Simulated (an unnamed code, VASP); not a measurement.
**SiC: VASP beside the unnamed code**

```
Si C
1.0
     3.06097    0.00000    0.00000
     0.00000    4.32887    0.00000
     0.00000    0.00000   19.06100
Si C
3 3
Cartesian
  0.7652 0.3910 8.1968
  2.2957 2.7734 9.5305
  0.7652 0.3910 10.8642
  2.2957 3.8606 7.9926
  0.7652 1.7100 9.5305
  2.2957 3.8606 11.0684
```

Alike in both runs: functional LDA; k mesh 8 × 6 × 1; occupations fermi-dirac, width 0.02 eV; no spin polarisation.

The unnamed code relaxed the structure, and its values are those at the end. VASP's run is a single point on that final structure, the one shown.

|  | VASP | unnamed code |
| --- | --- | --- |
| version | VASP 6.6.1 | unnamed code |
| potentials or method | VASP PAW LDA potentials, release 64 (Si, C) | PAW with the unnamed code's default frozen-core files, scalar-relativistic |
| plane-wave cutoff (eV) | 520 | 420 |
| valence electrons in the cell | 24 | 24 |

|  | VASP | unnamed code | unnamed code less VASP |
| --- | --- | --- | --- |
| rms of the force components (eV/Å) | 0.008 | 0.001 | -0.0067 |

LDA's correlation is that of Perdew and Zunger in VASP and of Perdew and Wang (1992) in the unnamed code. The unnamed code's warnings: stress scf threshold loose, xc potential rough in thin density.

How long it took:

- unnamed code: 30 s of wall time on 2 threads of an Arm Neoverse V2, started by `dft run input.yaml --threads 2 --pin off --max-ram 4096MiB --backend cpu --events-out ev --progress --plain --runs-dir out`.

Each run was timed once on a shared host, so it is rough. The unnamed code's time covers its whole relaxation, of 7 steps. The unnamed code was a development build. These times show the scale of the cost.
